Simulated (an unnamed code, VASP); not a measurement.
# Two plane-wave programs on Br

Contents of INCAR:

```
SYSTEM = Br
  PREC = Accurate
  ENCUT = 400
  EDIFF = 1E-6
  ISMEAR = 0
  SIGMA = 0.05
  LREAL = .False.
  LASPH = .True.
  NELM = 120
  ALGO = Normal
  ISIF = 2
  LWAVE = .False.
  LCHARG = .True.
  LDIPOL = .True.
  IDIPOL = 3
  DIPOL = 0.5 0.5 0.672
  GGA = PE
  LELF = .True.
  LVHAR = .True.
  LVACPOTAV = .True.
  NBANDS = 14
  GGA_COMPAT = .False.
  NELMDL = -8
```

Contents of KPOINTS:

```
regular mesh
0
Gamma
  3 2 1
  0 0 0
```

File POSCAR:

```
Br
1.0
    6.1938710141      0.0000000000      0.0000000000
    0.0000000000      8.7594563917      0.0000000000
    0.0000000000      0.0000000000     24.1938710141
Br
2
Direct
    0.7492222503      0.3513519147      0.6720489267
    0.2491345131      0.3526136083      0.6718200516
```

Input for the unnamed code:

```yaml
crystal:
  lattice:
    - [6.1938710141, 0.0, 0.0]
    - [0.0, 8.7594563917, 0.0]
    - [0.0, 0.0, 24.1938710141]
  atoms:
    - { symbol: Br, position: [0.7492222503, 0.3513519147, 0.6720489267] }
    - { symbol: Br, position: [0.2491345131, 0.3526136083, 0.6718200516] }
basis:
  ecutwfc: 420
kpoints:
  mp_grid: { grid: [3, 2, 1] }
hamiltonian:
  xc: pbe
scf:
  occupations: { method: gaussian, width: 0.05 }
output:
  forces: true
  eigenvalues: true
  write_density: true
  volumetric_format: npy
efield:
  axis: 3
  dipole_correction: true
  ramp_width: 0.04
```

Alike in both runs: task single point; functional PBE; k mesh 3 × 2 × 1; occupations gaussian, width 0.05 eV; no spin polarisation.

|  | VASP | unnamed code |
| --- | --- | --- |
| version | VASP 6.6.1 | unnamed code |
| potentials or method | VASP PAW PBE potentials, release 64 (Br) | scalar-relativistic, plane waves, PAW |
| plane-wave cutoff (eV) | 400 | 420 |
| valence electrons in the cell | 14 | 14 |

|  | VASP | unnamed code | unnamed code less VASP |
| --- | --- | --- | --- |
| gap on the k mesh at the Fermi level (eV) | 0.04 | 0.04 | 0.000 |
| rms of the force components (eV/Å) | 0.018 | 0.018 | -0.0001 |

Atom by atom the forces differ by 0.000 eV/Å (rms over components). With one functional, cell and mesh, what is left measures potentials, basis and numerics.

Time and hardware:

|  | unnamed code | VASP |
| --- | --- | --- |
| wall time | 2.6 s | not given |
| run on | 4 threads | 1 core |
| processor | Intel Xeon Platinum 8259CL (Skylake/Cascade Lake) | Intel Xeon 8259CL |
| launch command | `dft run input.yaml --threads 4 --pin off --max-ram 10240MiB --backend cpu --events-out ev --progress --plain --runs-dir out` | `mpirun -np 1 vasp_std > vasp.out` |

Each run was timed once on a shared host, so it is rough. A time includes anything else that the run computed. The unnamed code was a development build. These times show the scale of the cost.
